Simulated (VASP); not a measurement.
# CrN: single point with LDA+U

The system is CrN.

```xyz
4
Lattice="2.8962 0.0000 0.0000 -1.4481 2.5082 2.8266 0.0000 0.0000 5.6532" Properties=species:S:1:pos:R:3 pbc="T T T"
Cr    0.0000    0.0000    0.0000
Cr    0.0000    0.0000    2.8266
N     1.4481    0.8361    1.4133
N     1.4481    0.8361    4.2399
```

```yaml
Program: VASP 6.6.1
Task: single point
Functional: LDA
Potentials_or_basis: VASP PAW LDA potentials, release 64 (Cr_pv, N)
Cutoff: 600 eV
k_mesh: 7 × 7 × 7
Occupations: gaussian, width 0.05 eV
Spin: collinear spin, antiferromagnetic start
Starting_moments: "[2.1, -2.1, 0.0, 0.0] μB"
Hubbard_terms: Cr d U = 1.0 eV
Dipole_correction: no
Further_INCAR_settings: ALGO = Normal; EDIFF = 1e-06; NBANDS = 29
```

The pressure is -47.3 GPa, the largest force is 0.128 eV/Å and the band gap on the k mesh is zero (filled and empty bands overlap). The net moment is 0.00 μB per cell. The site moments are Cr +2.22, -2.22; N +0.00 μB and the valence electrons inside the program's atomic spheres are Cr 10.62; N 3.54.

Forces in eV/Å, atoms in the order of the input:
```
Cr   0.000 -0.128  0.000
Cr   0.000 -0.128  0.000
N    0.000  0.128  0.000
N    0.000  0.128  0.000
```

Stress tensor (GPa, compression positive):
```
-33.73   0.00   0.00
  0.00 -44.44   0.00
  0.00   0.00 -63.70
```

Levels at points of the mesh, in eV from the Fermi level:
Spin up:
```csv
k point,band 13,band 14,band 15,band 16,band 17,band 18,band 19,band 20,band 21,band 22
"(0.00, 0.00, 0.00)",-3.09,-2.90,-1.70,-0.56,0.13,0.50,0.64,1.39,2.20,2.36
```
Spin down:
```
           k point  band 14  band 15  band 16  band 17  band 18  band 19  band 20  band 21
(0.00, 0.00, 0.00)    -2.90    -1.70    -0.56     0.13     0.50     0.64     1.39     2.20
```

Eigenvalues of the final occupation matrices:
| site | spin | trace | eigenvalues |
| --- | --- | --- | --- |
| site 1 d | 1 | 3.14 | 0.45 0.46 0.71 0.74 0.78 |
| site 1 d | 2 | 0.96 | 0.16 0.16 0.18 0.23 0.23 |
| site 2 d | 1 | 0.96 | 0.16 0.16 0.18 0.23 0.23 |
| site 2 d | 2 | 3.14 | 0.45 0.46 0.71 0.74 0.78 |

Run time: 8.9 min on 1 thread of Oxide Virtual Turin-like Processor (shared host), peak memory 0.24 GiB.

Caveat: the stress differs along the axes, from -64 to -34 GPa; an empty level that is flat over the whole mesh marks a ghost state of the potentials, not a band; the antiferromagnetic order is the one typed at the start, and another may lie lower. The state reached can hang on the start; a lower one may exist.
